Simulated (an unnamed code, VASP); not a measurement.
# Ti2BO4: VASP beside the unnamed code

File POSCAR:

```
Ti2BO4
1.0
    0.0000000000      4.0579918300      4.0579918300
    4.0579918300      0.0000000000      4.0579918300
    4.0579918300      4.0579918300      0.0000000000
Ti B O
4 2 8
Direct
    0.6250000000      0.6250000000      0.6250000000
    0.1250000000      0.6250000000      0.6250000000
    0.6250000000      0.6250000000      0.1250000000
    0.6250000000      0.1250000000      0.6250000000
    0.0000000000      0.0000000000      0.0000000000
    0.2500000000      0.2500000000      0.2500000000
    0.3689000000      0.3689000000      0.3689000000
    0.3567000000      0.8811000000      0.8811000000
    0.3689000000      0.3689000000      0.8933000000
    0.8811000000      0.3567000000      0.8811000000
    0.8933000000      0.3689000000      0.3689000000
    0.8811000000      0.8811000000      0.8811000000
    0.3689000000      0.8933000000      0.3689000000
    0.8811000000      0.8811000000      0.3567000000
```

INCAR.step1

```
SYSTEM = Ti2BO4
ALGO = Normal
EDIFF = 1E-4
ENCUT = 520
GGA = PE
ISMEAR = 1
LASPH = .TRUE.
LCHARG = .FALSE.
LREAL = .FALSE.
LWAVE = .TRUE.
NBANDS = 64
NELM = 80
PREC = Accurate
SIGMA = 0.0384
```

File INCAR.step2:

```
SYSTEM = Ti2BO4
ALGO = Normal
EDIFF = 1E-6
ENCUT = 520
ISIF = 2
ISMEAR = 1
ISTART = 1
LASPH = .TRUE.
LCHARG = .FALSE.
LMIXTAU = .TRUE.
LREAL = .FALSE.
LWAVE = .FALSE.
METAGGA = R2SCAN
NBANDS = 64
NELM = 80
PREC = Accurate
SIGMA = 0.0384
```

KPOINTS

```
k-points
0
G
  6 6 6
  0 0 0
```

Input for the unnamed code:

```yaml
crystal:
  lattice:
    - [0.0, 4.05799183, 4.05799183]
    - [4.05799183, 0.0, 4.05799183]
    - [4.05799183, 4.05799183, 0.0]
  atoms:
    - { symbol: Ti, position: [0.625, 0.625, 0.625] }
    - { symbol: Ti, position: [0.125, 0.625, 0.625] }
    - { symbol: Ti, position: [0.625, 0.625, 0.125] }
    - { symbol: Ti, position: [0.625, 0.125, 0.625] }
    - { symbol: B, position: [0.0, 0.0, 0.0] }
    - { symbol: B, position: [0.25, 0.25, 0.25] }
    - { symbol: O, position: [0.3689, 0.3689, 0.3689] }
    - { symbol: O, position: [0.3567, 0.8811, 0.8811] }
    - { symbol: O, position: [0.3689, 0.3689, 0.8933] }
    - { symbol: O, position: [0.8811, 0.3567, 0.8811] }
    - { symbol: O, position: [0.8933, 0.3689, 0.3689] }
    - { symbol: O, position: [0.8811, 0.8811, 0.8811] }
    - { symbol: O, position: [0.3689, 0.8933, 0.3689] }
    - { symbol: O, position: [0.8811, 0.8811, 0.3567] }
  symmetry: { tolerance: 0.0003 }
kpoints:
  mp_grid: { grid: [6, 6, 6], shift: [0, 0, 0] }
  band_path:
    path:
      - [0.0, 0.0, 0.0]
      - [0.5, 0.0, 0.5]
      - [0.625, 0.25, 0.625]
      - [0.375, 0.375, 0.75]
      - [0.0, 0.0, 0.0]
      - [0.5, 0.5, 0.5]
      - [0.5, 0.25, 0.75]
      - [0.5, 0.0, 0.5]
    npoints: 8
magnetization:
  spin_polarized: false
scf:
  occupations: { method: cold, width: 0.0384 }
  lower_state_search: "off"
  max_iter: 200
hamiltonian:
  pseudopotentials: { kind: paw }
  xc: r2scan
basis:
  ecutwfc: 500
  fft_grid_basis: typed
output:
  forces: true
  stress: true
  eigenvalues: true
  bader: true
  populations: true
  elf: true
  write_potential: true
  volumetric_format: npy
  dos:
    e_range: [-12, 8]
    de: 0.05
    projected: { site_lists: { B: [B], O: [O], Ti: [Ti] } }
checkpoint:
  read: saved_state
```

Alike in both runs: task single point; functional r2SCAN; k mesh 6 × 6 × 6; no spin polarisation.

|  | VASP | unnamed code |
| --- | --- | --- |
| version | VASP 6.6.1 | unnamed code |
| potentials or method | VASP PAW PBE potentials, release 64 (Ti_sv, B, O) | PAW plane waves |
| plane-wave cutoff (eV) | 520 | 500 |
| occupations | methfessel-paxton of order 1, width 0.0384 eV | cold, width 0.0384 eV |
| valence electrons in the cell | 102 | 102 |

|  | VASP | unnamed code | unnamed code less VASP |
| --- | --- | --- | --- |
| pressure (GPa) | -18.4 | -19.6 | -1.18 |
| rms of the force components (eV/Å) | 1.489 | 1.459 | -0.0292 |

VASP's potentials were made for PBE, not for r2SCAN. Atom by atom the forces differ by 0.029 eV/Å (rms over components).
